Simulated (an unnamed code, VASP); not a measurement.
**Na: VASP beside the unnamed code**

```
Na
1.0
     3.67283    0.00000    0.00000
    -1.83641    3.18076    0.00000
     0.00000    0.00000    6.00015
Na
2
Cartesian
  0.0000 2.1205 1.5000
  1.8364 1.0603 4.5001
```

Change from the starting cell: strain -0.025 along x and y, -0.025 along z, atoms carried along.

Alike in both runs: task single point; functional r2SCAN; k mesh 12 × 12 × 8; occupations gaussian, width 0.15 eV; no spin polarisation.

|  | VASP | unnamed code |
| --- | --- | --- |
| version | VASP 6.6.1 | unnamed code |
| potentials or method | VASP PAW PBE potentials, release 64 (Na_pv) | scalar-relativistic, plane waves, PAW |
| plane-wave cutoff (eV) | 520 | 500 |
| valence electrons in the cell | 14 | 18 |

|  | VASP | unnamed code | unnamed code less VASP |
| --- | --- | --- | --- |
| gap on the k mesh at the Fermi level (eV) | none | none | - |
| pressure (GPa) | 0.6 | 0.6 | 0.00 |
| traceless stress, the component that is largest in VASP (GPa) | -0.11 | -0.08 | +0.026 |

VASP's potentials were made for PBE, not for r2SCAN. A gap of «none» marks a metal or a gap that the smearing closes. VASP's potentials hold 14 valence electrons a cell and the unnamed code's 18, so a difference there can come from the potentials and not from the codes.

Cost of the runs:

- unnamed code: 9.3 s of wall time on 1 thread of an Arm Neoverse V1, started by `dft run input.yaml --threads 1 --pin off --max-ram 2560MiB --backend cpu --events-out ev --progress --plain --runs-dir out`.

Each run was timed once on a host shared with other jobs, which can slow it. A run may also have computed things that aren't shown. The unnamed code was a development build.
